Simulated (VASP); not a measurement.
The system is ScAlH6.

```
CELL_PARAMETERS angstrom
3.32583 1.92017 2.14079
-3.32583 1.92017 2.14079
0.00000 -3.84034 2.14079
ATOMIC_POSITIONS crystal
Sc 0.50000 0.50000 0.50000
Al 0.00000 0.00000 0.00000
H 0.93995 0.29182 0.29182
H 0.29182 0.93995 0.29182
H 0.29182 0.29182 0.93995
H 0.06005 0.70818 0.70818
H 0.70818 0.06005 0.70818
H 0.70818 0.70818 0.06005
```

- Program: VASP 6.6.1
- Task: relaxation of cell and atoms
- Functional: PBEsol
- Potentials or basis: VASP PAW PBE potentials, release 64 (Sc_sv, Al, H)
- Cutoff: 600 eV
- k mesh: 6 × 6 × 6
- Occupations: fermi-dirac, width 0.03 eV
- Spin: no spin polarisation

At the start: pressure -13.4 GPa; volume 10.25 Å³/atom.

Question: Where does the relaxation end?

Answer: Over 12 steps the energy falls by 207.2 meV/atom and the volume is 7.21 Å³/atom (-29.7 %); space group R-3m (No. 166, to 0.1 Å) before and after.

The path:
```tsv
step	energy change (eV)	largest force (eV/Å)	pressure (GPa)	volume (Å³)
1	0.0000	0.4767	-13.43	82.03
2	-0.8301	0.7134	-9.24	72.23
3	-1.2774	0.9849	-0.98	62.87
4	-1.2943	1.0796	3.07	59.93
5	-1.5833	0.2726	2.85	57.31
6	-1.5968	0.1158	3.09	56.58
7	-1.6504	0.0761	-0.31	58.14
8	-1.6521	0.0746	-1.04	58.50
9	-1.6566	0.0341	-0.38	58.07
10	-1.6571	0.0367	-0.09	57.88
11	-1.6576	0.0215	-0.02	57.80
12	-1.6578	0.0092	0.06	57.69
```

Final structure:
```
Sc Al H
1.0
     2.96295    1.71066    1.89690
    -2.96295    1.71066    1.89690
     0.00000   -3.42133    1.89690
Sc Al H
1 1 6
Direct
  0.50000 0.50000 0.50000
  0.00000 0.00000 0.00000
  0.94189 0.32268 0.32268
  0.32268 0.94189 0.32268
  0.32268 0.32268 0.94189
  0.05811 0.67732 0.67732
  0.67732 0.05811 0.67732
  0.67732 0.67732 0.05811
```

Caveat: the volume moved by over 15 % at a fixed basis, so the end points are rough; the PAW data sets were made with another functional, which shifts forces and pressure a little.

Cost: the PBEsol cell relaxation behind this (8 atoms in its input) needed 6.8 min (wall time) on one MPI rank of Intel Xeon 6975P-C (Granite Rapids). Command: `mpirun -np 1 vasp_std > vasp.out`. The host was shared with other jobs.
